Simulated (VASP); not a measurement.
Input of a VASP 6.6.1 run:

INCAR

```
SYSTEM = Ba2NF
ALGO     = Normal         ! electronic algorithm
EDIFF    = 1E-6           ! SCF threshold, eV
ENCUT    = 1350           ! plane-wave cutoff, eV
GGA      = CA             ! functional
GGA_COMPAT= .False.      
ISIF     = 2              ! what is computed and relaxed
ISMEAR   = 0              ! smearing method
LASPH    = .True.         ! aspherical terms in the spheres
LCHARG   = .False.        ! write CHGCAR
LREAL    = .False.        ! projectors in reciprocal space
LWAVE    = .False.        ! write WAVECAR
NBANDS   = 24             ! bands
NELM     = 120            ! most SCF steps
PREC     = Accurate       ! precision mode
SIGMA    = 0.05           ! smearing width, eV
```

File KPOINTS:

```
k-points
0
Gamma
  9 9 9
  0 0 0
```

File POSCAR:

```
Ba2NF
1.0
    1.8499566304      1.0680729585      6.4080990144
   -1.8499566304      1.0680729585      6.4080990144
    0.0000000000     -2.1361459170      6.4080990144
Ba N F
2 1 1
Direct
    0.7576400200      0.7576400200      0.7576400200
    0.2423599800      0.2423599800      0.2423599800
    0.5000000000      0.5000000000      0.5000000000
    0.0000000000      0.0000000000      0.0000000000
```

Potentials or basis: VASP PAW LDA potentials, release 64 (Ba_sv, N_h, F_h).

Launch:

```sh
$ cat potpaw_LDA.64/Ba_sv/POTCAR potpaw_LDA.64/N_h/POTCAR potpaw_LDA.64/F_h/POTCAR > POTCAR
$ mpirun -np 1 vasp_std > vasp.out
```

Task: What does it give for the pressure?

Result: 13.8 GPa.

Task: Predict the largest force.

Result: 0.999 eV/Å.

Forces on the atoms (eV/Å):
```
Ba   0.000  0.000 -0.999
Ba   0.000  0.000  0.999
N    0.000  0.000  0.000
F    0.000  0.000  0.000
```

Caveat: the cell differs from its parent crystal (strain -0.080 along x and y, -0.040 along z); the cell stands under pressure.

Timing: the LDA single point behind this (4 atoms in its input) took 57 min of wall time on one MPI rank of Intel Xeon Platinum 8488C (Sapphire Rapids). The host was shared with other jobs.
